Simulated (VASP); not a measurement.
# C in VASP: a series of runs

The runs below take C through single point, with r2SCAN.

All numbers are computed with VASP 6.6.1; they aren't measurements. Logs are shortened: lines on timing, memory, paths and dates and some standing lists are left out, and cuts for length are marked.

## Step 1: The cell of the first run

The typed cell holds 2 atoms: a = 2.448 Å, b = 2.448 Å, c = 2.449 Å, α = 120.00°, β = 120.00°, γ = 90.00°.

## Step 2: Single point, r2SCAN (5.19 Å³/atom)

Contents of POSCAR:

```
C
1.0
   -1.2242827824      1.2242758109      1.7313084300
    1.2242758109     -1.2242827824      1.7313084300
    1.2242818965      1.2242818965     -1.7313211982
C
2
Direct
    0.9999990826      0.0000009174      0.0000000000
    0.7500009174      0.2499990826      0.5000000000
```

Contents of INCAR.step1:

```
SYSTEM = C
PREC = Accurate
ENCUT = 520
ISMEAR = -1
SIGMA = 0.1
LREAL = .FALSE.
LASPH = .TRUE.
NELM = 60
NBANDS = 11
GGA = PE
ALGO = Normal
EDIFF = 1E-4
LWAVE = .TRUE.
LCHARG = .FALSE.
```

Contents of INCAR.step2:

```
SYSTEM = C
PREC = Accurate
ENCUT = 520
EDIFF = 1E-6
ISMEAR = -1
SIGMA = 0.1
LREAL = .FALSE.
LASPH = .TRUE.
NELM = 60
ALGO = Normal
ISIF = 2
LWAVE = .FALSE.
LCHARG = .FALSE.
METAGGA = R2SCAN
LMIXTAU = .TRUE.
NBANDS = 11
ISTART = 1
```

Contents of KPOINTS:

```
Automatic mesh
0
G
  17 17 20
  0 0 0
```

Potentials or basis: VASP PAW PBE potentials, release 64 (C).

The run is started by

```
> cat potpaw_PBE.64/C/POTCAR > POTCAR
> cp INCAR.step1 INCAR
> mpirun -np 1 vasp_std > vasp.out
> cp INCAR.step2 INCAR
> mpirun -np 1 vasp_std > vasp.out
```

OUTCAR:

```text
SYSTEM = C
   PREC = Accurate
   ENCUT = 520
   EDIFF = 1E-6
   ISMEAR = -1
   LREAL = .FALSE.
   LASPH = .TRUE.
   NELM = 60
   ISIF = 2
   METAGGA = R2SCAN
   ISTART = 1

 ion  position               nearest neighbor table
   1  1.000  0.000  0.000-   2 1.50   2 1.50   2 1.50   2 1.50
   2  0.750  0.250  0.500-   1 1.50   1 1.50   1 1.50   1 1.50

  LATTYP: Found a body centered tetragonal cell.
 ALAT       =     2.4485577074
 C/A-ratio  =     1.4141454986

  Lattice vectors:

 A1 = (  -1.2242827824,   1.2242758109,   1.7313084300)
 A2 = (   1.2242758109,  -1.2242827824,   1.7313084300)
 A3 = (   1.2242818965,   1.2242818965,  -1.7313211982)

Analysis of symmetry for initial positions (statically):
=====================================================================
 Subroutine PRICEL returns:
 Original cell was already a primitive cell.

 Routine SETGRP: Setting up the symmetry group for a
 body centered tetragonal supercell.

 Subroutine GETGRP returns: Found 16 space group operations
 (whereof  8 operations were pure point group operations)
 out of a pool of 16 trial point group operations.

The static configuration has the point symmetry D_2d.
 The point group associated with its full space group is D_4h.

Analysis of symmetry for dynamics (positions and initial velocities):
=====================================================================
 Subroutine PRICEL returns:
 Original cell was already a primitive cell.

 Routine SETGRP: Setting up the symmetry group for a
 body centered tetragonal supercell.

 Subroutine GETGRP returns: Found 16 space group operations
 (whereof  8 operations were pure point group operations)
 out of a pool of 16 trial point group operations.

The dynamic configuration has the point symmetry D_2d.
 The point group associated with its full space group is D_4h.

 Subroutine INISYM returns: Found 16 space group operations
 (whereof  8 operations are pure point group operations),
 and found     1 'primitive' translations

----------------------------------------------------------------------------------------

                                     Primitive cell

  volume of cell :      10.3799

  direct lattice vectors                    reciprocal lattice vectors
    -1.224282782  1.224275811  1.731308430     0.000001654  0.408405195  0.288799740
     1.224275811 -1.224282782  1.731308430     0.408405195  0.000001654  0.288799740
     1.224281896  1.224281896 -1.731321198     0.408403837  0.408403837  0.000001645

  length of vectors
     2.448499229  2.448499229  2.448510857     0.500200053  0.500200053  0.577570245

  position of ions in fractional coordinates (direct lattice)
     0.999999083  0.000000917  0.000000000
     0.750000917  0.249999083  0.500000000

  ion indices of the primitive-cell ions
   primitive index   ion index
                 1           1
                 2           2

----------------------------------------------------------------------------------------

 KPOINTS: Automatic mesh

Automatic generation of k-mesh.
 Grid dimensions read from file:
 generate k-points for:   17   17   20

 Generating k-lattice:

  Cartesian coordinates                     Fractional coordinates (reciprocal lattice)
     0.000000097  0.024023835  0.016988220     0.058823529  0.000000000  0.000000000
     0.024023835  0.000000097  0.016988220     0.000000000  0.058823529  0.000000000
     0.020420192  0.020420192  0.000000082     0.000000000  0.000000000  0.050000000

  Length of vectors
     0.029423533  0.029423533  0.028878512

  Shift w.r.t. Gamma in fractional coordinates (k-lattice)
     0.000000000  0.000000000  0.000000000

 -----------------------------------------------------------------------------
|                                                                             |
|           W    W    AA    RRRRR   N    N  II  N    N   GGGG   !!!           |
|           W    W   A  A   R    R  NN   N  II  NN   N  G    G  !!!           |
|           W    W  A    A  R    R  N N  N  II  N N  N  G       !!!           |
|           W WW W  AAAAAA  RRRRR   N  N N  II  N  N N  G  GGG   !            |
|           WW  WW  A    A  R   R   N   NN  II  N   NN  G    G                |
|           W    W  A    A  R    R  N    N  II  N    N   GGGG   !!!           |
|                                                                             |
|     Your reciprocal lattice and k-lattice belong to different lattice       |
|     classes:                                                                |
|                                                                             |
|        The reciprocal lattice is body-centered tetragonal,                  |
|        whereas your k-lattice is base-centered monoclinic.                  |
|                                                                             |
|     Results are often still useful ...                                      |
|                                                                             |
 -----------------------------------------------------------------------------

 WARNING: IBZKPT: internal override: KBLOWUP is changed to .FALSE.
      ... skipping the blow-up phase ...

 Subroutine IBZKPT returns following result:
 ===========================================

 Found   1539 irreducible k-points:

 Following reciprocal coordinates:
            Coordinates               Weight
  0.000000  0.000000  0.000000      1.000000
  0.058824  0.000000  0.000000      4.000000
  0.117647  0.000000  0.000000      4.000000
  0.176471  0.000000  0.000000      4.000000
  0.235294  0.000000  0.000000      4.000000
  0.294118  0.000000  0.000000      4.000000
[... 16 lines left out ...]
 -0.176471  0.058824 -0.000000      4.000000
 -0.117647  0.058824  0.000000      4.000000
 [... further k-points ...]
   k-points           NKPTS =   1539   k-points in BZ     NKDIM =   1539   number of bands    NBANDS=     11
   number of dos      NEDOS =    301   number of ions     NIONS =      2
   total plane-waves  NPLWV =   5832
   dimension x,y,z NGX =    18 NGY =   18 NGZ =   18
   dimension x,y,z NGXF=    36 NGYF=   36 NGZF=   36
   ions per type =               2
   NGX,Y,Z   is equivalent  to a cutoff of  12.22, 12.22, 12.22 a.u.
   NGXF,Y,Z  is equivalent  to a cutoff of  24.44, 24.44, 24.44 a.u.
 SYSTEM =  C
   PREC   = accura    normal or accurate (medium, high low for compatibility)
   ISTART =      1    job   : 0-new  1-cont  2-samecut
   ICHARG =      0    charge: 1-file 2-atom 10-const
   ISPIN  =      1    spin polarized calculation?
   LNONCOLLINEAR =      F non collinear calculations
   LSORBIT =      F    spin-orbit coupling
   LASPH  =      T    aspherical Exc in radial PAW
   ENCUT  =  520.0 eV  38.22 Ry    6.18 a.u.   4.55  4.55  4.55*2*pi/ulx,y,z
   NELM   =     60;   NELMIN=  2; NELMDL=  0     # of ELM steps
   EDIFF  = 0.1E-05   stopping-criterion for ELM
   LREAL  =      F    real-space projection
   EDIFFG = 0.1E-04   stopping-criterion for IOM
   NSW    =      0    number of steps for IOM
   IBRION =     -1    ionic relax: 0-MD 1-quasi-New 2-CG
   NFREE  =      0    steps in history (QN), initial steepest desc. (CG)
   ISIF   =      2    stress and relaxation
   ISYM   =      2    0-nonsym 1-usesym 2-fastsym
   POTIM  = 0.5000    time-step for ionic-motion
   TEBEG  =    0.0;   TEEND  =   0.0 temperature during run
   PSTRESS=    0.0 pullay stress
   NELECT =       8.0000    total number of electrons
   NUPDOWN=      -1.0000    fix difference up-down
   EMIN   =  10.00;   EMAX   =-10.00  energy-range for DOS
   EFERMI =   0.00;   METHOD = LEGACY
   ISMEAR =    -1;   SIGMA  =   0.10  broadening in eV -4-tet -1-fermi 0-gaus
   EFERMI_NEDOS =   21; number of points for ismear=-14 and -15
   IALGO  =     38    algorithm
   IMIX   =      4    mixing-type and parameters
     AMIX     =   0.40;   BMIX     =  1.00
     AMIX_MAG =   1.60;   BMIX_MAG =  1.00
  volume/ion in A,a.u.               =       5.19        35.02
  Fermi-wavevector in a.u.,A,eV,Ry     =   1.500974  2.836429 30.652870  2.252922
  Thomas-Fermi vector in A             =   2.612405
   LORBIT       =      0    0 simple, 1 ext, 2 COOP (PROOUT), +10 PAW based schemes
   METAGGA = R2SCAN    functional components
   LHFCALC =     F    Hartree Fock is set to
   AEXX    =    0.0000 exact exchange contribution
   IVDW    =     0    specifies the selected vdW correction
   LEPSILON=     F    determine dielectric tensor
   LRPA    =     F    only Hartree local field effects (RPA)
 non-spin polarized calculation
  energy-cutoff  :      520.00
  volume of cell :       10.38
 maximum number of plane-waves:       295
   NGX =  9   NGY =  9   NGZ =  9

 number of electron       7.9999999 magnetization

 Free energy of the ion-electron system (eV)
  ---------------------------------------------------
  ext. energy  EPLUGINS =         0.00000000
  ---------------------------------------------------
  free energy    TOTEN  =       -19.53258141 eV

  energy without entropy =      -19.53258141  energy(sigma->0) =      -19.53258141

 E-fermi :  12.9784     XC(G=0): -14.7517

 val. band max:       11.0469143697   @ k =   0.0000   0.0000   0.0000
 cond. band min:      15.5783083556   @ k =  -0.3529   0.3529   0.0000
 fundamental gap:      4.5313939859
 Fermi energy:        12.9784012145

 k-point     1 :       0.0000    0.0000    0.0000
  band No.  band energies     occupation
      1     -12.9169      2.00000
      2      11.0461      2.00000
      3      11.0461      2.00000
      4      11.0469      2.00000
      5      17.1265      0.00000
      6      17.1272      0.00000
      7      17.1272      0.00000
      8      27.0557      0.00000
      9      32.7096      0.00000
     10      39.4444      0.00000
     11      39.4472      0.00000

 k-point     2 :       0.0588    0.0000    0.0000
  band No.  band energies     occupation
      1     -12.8106      2.00000
      2      10.2869      2.00000
      3      10.8465      2.00000
      4      10.8470      2.00000
      5      17.3872      0.00000
      6      17.3877      0.00000
      7      17.6218      0.00000
      8      27.1203      0.00000
      9      32.8925      0.00000
     10      37.9508      0.00000
     11      37.9530      0.00000
[... 295 lines left out ...]
 k-point    24 :      -0.1176    0.0588    0.0000
  band No.  band energies     occupation
      1     -12.5276      2.00000
      2       9.1139      2.00000
      3       9.8556      2.00000
      4      10.5053      2.00000
      5      17.1990      0.00000
      6      18.6282      0.00000
      7      18.7206      0.00000
      8      27.1403      0.00000
      9      33.3442      0.00000
     10      34.9926      0.00000
     11      38.4605      0.00000

 [... further k-points ...]
[... 5 lines left out ...]
  --------------------------------------------------------------------------------------
  -------------------------------------------------------------------------------------
  Total        2.9282893      2.9282893      2.9316554     -0.0000021     -0.0000212     -0.0000212
  in kB      451.9906270    451.9906270    452.5101991     -0.0003271     -0.0032680     -0.0032680
  external PRESSURE =     452.1638177 kB  Pullay stress =       0.0000000 kB

 VOLUME and BASIS-vectors are now :
 -----------------------------------------------------------------------------
  energy-cutoff  :      520.00
  volume of cell :       10.38
      direct lattice vectors                 reciprocal lattice vectors
    -1.224282782  1.224275811  1.731308430     0.000001654  0.408405195  0.288799740
     1.224275811 -1.224282782  1.731308430     0.408405195  0.000001654  0.288799740
     1.224281896  1.224281896 -1.731321198     0.408403837  0.408403837  0.000001645

 POSITION                                       TOTAL-FORCE (eV/Angst)
 -----------------------------------------------------------------------------------
     -1.22428      1.22427      1.73131         0.000000      0.000000     -0.000000
     -0.00000      1.22428      0.86565        -0.000000     -0.000000      0.000000
 -----------------------------------------------------------------------------------
    total drift:                                0.000354     -0.000757      0.000250

  FREE ENERGIE OF THE ION-ELECTRON SYSTEM (eV)
  ---------------------------------------------------
  free  energy   TOTEN  =       -19.5325814144 eV

  energy  without entropy=      -19.5325814144  energy(sigma->0) =      -19.53258141
```

Wall time 11 min (1 thread of Intel Xeon Platinum 8259CL at 2.50GHz (Skylake/Cascade Lake), shared host); peak memory 0.24 GiB.

Results:

| Property | Result |
| --- | --- |
| Free energy | -19.5326 eV |
| Pressure | 45.2 GPa |
| Band gap on the k mesh | 4.53 eV (least direct gap 6.08 eV) |

Caveat: the cell stands under pressure; the PAW data sets were made with another functional, which shifts forces and pressure a little. A k mesh can miss the band edges.

(Continued in part 2 of 2.)
